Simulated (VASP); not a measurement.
Runs of VASP 6.6.1 on TaN. Symmetry: Fm-3m, No. 225, cubic system. Conventional cell: a = 4.358 Å, b = 4.358 Å, c = 4.358 Å, α = 90.00°, β = 90.00°, γ = 90.00°. Within 2.9 Å of Ta (site symmetry m-3m) lie 6 N at 2.18 Å. Within 2.9 Å of N (site symmetry m-3m) lie 6 Ta at 2.18 Å. 

```tsv
spin	fixed moment (μB)	pressure (GPa)	moment (μB)
collinear	-	21.4	0.00
collinear, zero start	0.0	21.4	0.00
collinear, ferromagnetic start	2.0	52.1	2.00
collinear, ferromagnetic start	1.8	(a)	1.80
```

Alike in all rows: task single point; level r2SCAN+U; potentials or basis VASP PAW PBE potentials, release 64 (Ta_pv, N); Ta d U = 3.0 eV; cell as given; k mesh 7 × 7 × 7; cutoff (eV) 660; smearing gaussian 0.05 eV.

Task: Fill in the values left out.

Result: (a) 45.8.

Caveats: the cell stands under pressure; the PAW data sets were made with another functional, which shifts forces and pressure a little; the total moment is fixed, so each spin has its own Fermi level and the state may be an excited one (at least some runs); the total moment is fixed, so each spin has its own Fermi level (at least some runs).

Time and hardware: 4 timed runs behind this (r2SCAN+U single point; inputs of 2 atoms) needed 47 s to 2.6 min of wall time each, on one MPI rank of Intel Xeon (Emerald Rapids) or Intel Xeon 8481C. Launch command: `mpirun -np 1 vasp_std > vasp.out`. The hosts were shared with other jobs, which can slow a run.
